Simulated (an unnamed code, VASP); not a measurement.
# GeSb2Te4: VASP beside the unnamed code

```
CELL_PARAMETERS angstrom
-3.05807 3.05807 6.06832
3.05807 -3.05807 6.06832
3.05807 3.05807 -6.06832
ATOMIC_POSITIONS crystal
Ge 0.00000 0.00000 0.00000
Sb 0.50000 0.50000 0.00000
Sb 0.25000 0.75000 0.50000
Te 0.50381 0.00381 0.50000
Te 0.24613 0.24613 0.00000
Te 0.99619 0.49619 0.50000
Te 0.75387 0.75387 0.00000
```

Alike in both runs: functional PBE; k mesh 10 × 10 × 10; occupations gaussian, width 0.1 eV; no spin polarisation.

The unnamed code relaxed the structure, and its values are those at the end. VASP's run is a single point on that final structure, the one shown.

|  | VASP | unnamed code |
| --- | --- | --- |
| version | VASP 6.6.1 | unnamed code |
| potentials or method | VASP PAW PBE potentials, release 64 (Ge_d, Sb, Te) | scalar-relativistic, plane waves, PAW |
| plane-wave cutoff (eV) | 520 | 420 |
| valence electrons in the cell | 48 | 108 |

```tsv
	VASP	unnamed code	unnamed code less VASP
gap on the k mesh at the Fermi level (eV)	none	none	-
pressure (GPa)	0.0	0.0	+0.03
rms of the force components (eV/Å)	0.004	0.003	-0.0008
```

A gap of «none» marks a metal or a gap that the smearing closes. VASP's potentials hold 48 valence electrons a cell and the unnamed code's 108, so a difference there can come from the potentials and not from the codes.

Spin-orbit coupling is off throughout.

Time and hardware:

|  | VASP | unnamed code |
| --- | --- | --- |
| wall time | not given | 5.8 min |
| run on | 1 core | 1 thread |
| processor | virtual AMD Turin | Intel Xeon 6975P-C (Granite Rapids) |
| launch command | `mpirun -np 1 vasp_std > vasp.out` | `dft run input.yaml --threads 1 --pin off --max-ram 2560MiB --backend cpu --events-out ev --progress --plain --runs-dir out` |

Each run was timed once on a host shared with other jobs, which can slow it. The unnamed code's time covers its whole relaxation, of 4 steps. The unnamed code was a development build.
